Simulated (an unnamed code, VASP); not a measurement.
WS2 in VASP and in the unnamed code

```
CELL_PARAMETERS angstrom
1.50825 0.83421 6.13842
-1.64975 0.86579 6.17000
-0.04340 -1.88491 6.18156
ATOMIC_POSITIONS crystal
W 0.00000 0.00000 0.00000
S 0.75030 0.75030 0.75030
S 0.58100 0.58100 0.58100
```

Change from the starting cell: equal xy, yz and zx shear strains of -2 %, PAW files.

Alike in both runs: task electric field gradients; functional PBE; k mesh 13 × 13 × 13; occupations fermi-dirac, width 0.08 eV; no spin polarisation.

|  | VASP | unnamed code |
| --- | --- | --- |
| version | VASP 6.6.1 | unnamed code |
| potentials or method | VASP PAW PBE potentials, release 64 (W_sv, S) | PAW with the unnamed code's default frozen-core files, scalar-relativistic |
| plane-wave cutoff (eV) | 520 | 420 |
| valence electrons in the cell | 26 | 26 |

The unnamed code gave:

```
pressure (GPa)                                                : 4.8
traceless stress, the component that is largest in VASP (GPa) : 3.34
rms of the force components (eV/Å)                            : 0.369
size of Vzz on the site where it differs most (V/Å²)          : 188.5
```

Task: Which values does VASP return?

Result: Pressure (GPa): 4.8; traceless stress, the component that is largest in VASP (GPa): 3.34; rms of the force components (eV/Å): 0.369; size of Vzz on the site where it differs most (V/Å²): 167.8.

Atom by atom the forces differ by 0.001 eV/Å (rms over components).

Spin-orbit coupling is off throughout.

How long it took:

|  | VASP | unnamed code |
| --- | --- | --- |
| wall time | not given | 87 s |
| run on | 4 cores (one MPI rank each) | 1 thread |
| processor | virtual AMD Turin | Intel Xeon Platinum 8488C (Sapphire Rapids) |
| launch command | `mpirun -np 4 vasp_std > vasp.out` | `dft run input.yaml --threads 1 --pin off --max-ram 4096MiB --backend cpu --events-out ev --progress --plain --runs-dir out` |

Each time is that of a single run on a host shared with other jobs, which can slow it. A run may also have computed things that aren't shown. The unnamed code was a development build. These times show the scale of the cost.
